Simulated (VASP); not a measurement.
Set up this calculation in VASP 6.6.1, as the native input.

```
Task                   : single point
Functional             : PBE
Potentials or basis    : VASP PAW PBE potentials, release 64 (Pb_d, S)
Cutoff                 : 500 eV
k mesh                 : 12 × 12 × 12
Occupations            : gaussian, width 0.01 eV
Spin                   : no spin polarisation
Dipole correction      : no
Further INCAR settings : ALGO = Normal; EDIFF = 1e-06; NBANDS = 17
```

The structure of PbS lies in POSCAR:

```
PbS
1.0
    0.0000000000      2.9872326494      2.9872326494
    2.9872326494      0.0000000000      2.9872326494
    2.9872326494      2.9872326494      0.0000000000
Pb S
1 1
Direct
    0.0000000000      0.0000000000      0.0000000000
    0.5000000000      0.5000000000      0.5000000000
```

The input as run:

INCAR

```
PREC     = Accurate       # precision mode
ENCUT    = 500            # plane-wave cutoff, eV
EDIFF    = 1E-6           # SCF threshold, eV
ISMEAR   = 0              # smearing method
SIGMA    = 0.01           # smearing width, eV
LREAL    = F              # projectors in reciprocal space
LASPH    = T              # aspherical terms in the spheres
NELM     = 120            # most SCF steps
ALGO     = Normal         # electronic algorithm
ISIF     = 2              # what is computed and relaxed
LWAVE    = F              # write WAVECAR
LCHARG   = T              # write CHGCAR
GGA      = PE             # functional
LELF     = T              # ELF
LVHAR    = T            
NBANDS   = 17             # bands
GGA_COMPAT= F
```

KPOINTS

```
regular mesh
0
Gamma
  12 12 12
```

Potentials or basis: VASP PAW PBE potentials, release 64 (Pb_d, S).

Run with:

```console
$ cat potpaw_PBE.64/Pb_d/POTCAR potpaw_PBE.64/S/POTCAR > POTCAR
$ mpirun -np 1 vasp_std > vasp.out
```

It gave:

```
Pressure               : 0.9 GPa
Band gap on the k mesh : 0.44 eV
```

Caveat: spin-orbit coupling is left out, which moves the levels of the heavy elements.

Wall time 53 s on 1 thread of Intel(R) Xeon(R) Processor (Emerald Rapids), on a shared host, peak memory 0.21 GiB.
